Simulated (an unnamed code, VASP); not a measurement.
## One calculation of Na3Zn2N, two programs

```xyz
6
Lattice="4.1698 0.0000 0.0000 -2.0849 3.6111 0.0000 0.0000 0.0000 7.1522" Properties=species:S:1:pos:R:3 pbc="T T T"
Na    0.0000    0.0000    3.5761
Na    0.0000    2.4074    0.0000
Na    2.0849    1.2037    0.0000
Zn    0.0000    0.0000    5.6410
Zn    0.0000    0.0000    1.5112
N     0.0000    0.0000    0.0000
```

Alike in both runs: task relaxation of cell and atoms; functional PBE; k mesh 6 × 6 × 4; occupations gaussian, width 0.1 eV; no spin polarisation.

```csv
,VASP,unnamed code
version,VASP 6.6.1,unnamed code
potentials or method,"VASP PAW PBE potentials, release 64 (Na_pv, Zn, N)","scalar-relativistic, plane waves, PAW"
plane-wave cutoff (eV),600,420
valence electrons in the cell,50,56
```

|  | VASP | unnamed code | unnamed code less VASP |
| --- | --- | --- | --- |
| gap on the k mesh at the Fermi level, each at its own relaxed structure (eV) | none | none | - |
| relaxed volume (Å³/atom) | 27.97 | 28.46 | +0.497 |
| relaxed length of the cell vector where the two differ most in proportion (Å) | 4.508 | 4.544 | +0.0357 |

A gap of «none» marks a metal or a gap that the smearing closes. VASP's potentials hold 50 valence electrons a cell and the unnamed code's 56, so a difference there can come from the potentials and not from the codes.

Noted on VASP's run: the volume moved by over 15 %.

Cost of the runs:

|  | VASP | unnamed code |
| --- | --- | --- |
| wall time | not given | 82 s |
| run on | 1 core | 1 thread |
| processor | virtual AMD Turin | Arm Neoverse V1 |
| launch command | `mpirun -np 1 vasp_std > vasp.out` | `dft run input.yaml --threads 1 --pin off --max-ram 2560MiB --backend cpu --events-out ev --progress --plain --runs-dir out` |

Each run was timed once on a host shared with other jobs, which can slow it. The unnamed code's time covers its whole relaxation, of 12 steps. The unnamed code was a development build. These times show the scale of the cost.
